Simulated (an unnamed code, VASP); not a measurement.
## Al4O: VASP beside the unnamed code

```xyz
10
Lattice="4.6116 -2.7702 -0.0128 4.6116 2.7702 -0.0128 -1.6168 0.0000 8.1048" Properties=species:S:1:pos:R:3 pbc="T T T"
Al    5.4448    1.3657    5.4870
Al    2.1871   -1.3160    3.0587
Al    5.4448   -1.3657    5.4870
Al    2.1871    1.3160    3.0587
Al    3.1134    0.0000    5.4486
Al    4.5812    0.0000    3.1367
Al    7.7497    0.0000    6.4467
Al    0.1817    0.0000    1.7733
O     0.2586    0.0000    0.0772
O     7.6874    0.0000    2.3682
```

Change from the starting cell: the structure that the rattled cell fell into.

Alike in both runs: functional PBE; k mesh 8 × 8 × 6; occupations gaussian, width 0.1 eV; no spin polarisation.

The unnamed code relaxed the structure, and its values are those at the end. VASP's run is a single point on that final structure, the one shown.

|  | VASP | unnamed code |
| --- | --- | --- |
| version | VASP 6.6.1 | unnamed code |
| potentials or method | VASP PAW PBE potentials, release 64 (Al, O), cutoff 520 eV | scalar-relativistic, plane waves, PAW |
| valence electrons in the cell | 36 | 36 |

```csv
,VASP,unnamed code,unnamed code less VASP
gap on the k mesh at the Fermi level (eV),none,none,-
pressure (GPa),0.0,0.0,+0.04
rms of the force components (eV/Å),0.009,0.001,-0.0079
```

A gap of «none» marks a metal or a gap that the smearing closes.

Cost of the runs:

|  | VASP | unnamed code |
| --- | --- | --- |
| wall time | not given | 99 s |
| run on | 1 core | 1 thread |
| processor | virtual AMD Turin | AMD EPYC 9R45 (Zen 5) |
| launch command | `mpirun -np 1 vasp_std > vasp.out` | `dft run input.yaml --threads 1 --pin off --max-ram 2560MiB --backend cpu --events-out ev --progress --plain --runs-dir out` |

Each time is that of a single run on a host shared with other jobs, which can slow it. The unnamed code's time covers its whole relaxation, of 6 steps. The unnamed code was a development build.
